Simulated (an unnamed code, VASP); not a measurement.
WSe2: VASP beside the unnamed code

INCAR

```
SYSTEM = WSe2
PREC = Accurate
ENCUT = 520
EDIFF = 1E-6
ISMEAR = 0
SIGMA = 0.05
LREAL = .False.
LASPH = .True.
NELM = 80
ALGO = Normal
ISIF = 2
LWAVE = .False.
LCHARG = .False.
GGA = PS
NBANDS = 20
```

Contents of KPOINTS:

```
Automatic mesh
0
Gamma
  12 12 2
  0 0 0
```

Contents of POSCAR:

```
WSe2
1.0
    3.2702526784      0.0000000000      0.0000000000
   -1.6351263392      2.7754794584      0.0000000000
    0.0000000000      0.0000000000     16.6612169706
W Se
1 2
Direct
    0.0000000000      0.0000000000      0.0000000000
    0.3333333333      0.6666666667      0.1003992721
    0.3333333333      0.6666666667      0.8996007279
```

Input for the unnamed code:

```yaml
crystal:
  lattice:
    - [3.2702526784, 0.0, 0.0]
    - [-1.6351263392, 2.7754794584, 0.0]
    - [0.0, 0.0, 16.6612169706]
  atoms:
    - { symbol: W, position: [0.0, 0.0, 0.0] }
    - { symbol: Se, position: [0.3333333333, 0.6666666667, 0.1003992721] }
    - { symbol: Se, position: [0.3333333333, 0.6666666667, 0.8996007279] }
basis:
  ecutwfc: 420
kpoints:
  mp_grid: { grid: [12, 12, 2] }
hamiltonian:
  xc: pbesol
scf:
  occupations: { method: gaussian, width: 0.05 }
output:
  forces: true
  stress: true
  eigenvalues: true
```

Change from the starting cell: strain -0.0200 x Voigt [0, 1, 0, 0, 0, 0], atoms carried along.

Alike in both runs: task single point; functional PBEsol; k mesh 12 × 12 × 2; occupations gaussian, width 0.05 eV; no spin polarisation.

|  | VASP | unnamed code |
| --- | --- | --- |
| version | VASP 6.6.1 | unnamed code |
| potentials or method | VASP PAW PBE potentials, release 64 (W_sv, Se) | scalar-relativistic, plane waves, PAW |
| plane-wave cutoff (eV) | 520 | 420 |
| valence electrons in the cell | 26 | 46 |

VASP gave:

| Quantity | Value |
| --- | --- |
| gap on the k mesh at the Fermi level (eV) | 1.67 |
| least direct gap on the mesh (eV) | 1.80 |
| rms of the force components (eV/Å) | 0.157 |

Estimate the unnamed code's values.

gap on the k mesh at the Fermi level (eV): 1.67; least direct gap on the mesh (eV): 1.80; rms of the force components (eV/Å): 0.129.

VASP's potentials were made for PBE, not for PBEsol. Atom by atom the forces differ by 0.031 eV/Å (rms over components). VASP's potentials hold 26 valence electrons a cell and the unnamed code's 46, so a difference there can come from the potentials and not from the codes.

Spin-orbit coupling is off throughout.

Cost of the runs:

- unnamed code: 48 s of wall time on 1 thread of an Intel Xeon at 2.5 GHz (Skylake/Cascade Lake), started by `dft run input.yaml --threads 1 --pin off --max-ram 2560MiB --backend cpu --events-out ev --progress --plain --runs-dir out`.

Each time is that of a single run on a shared host, so it is rough. A run may also have computed things that aren't shown. The unnamed code was a development build. These times show the scale of the cost.
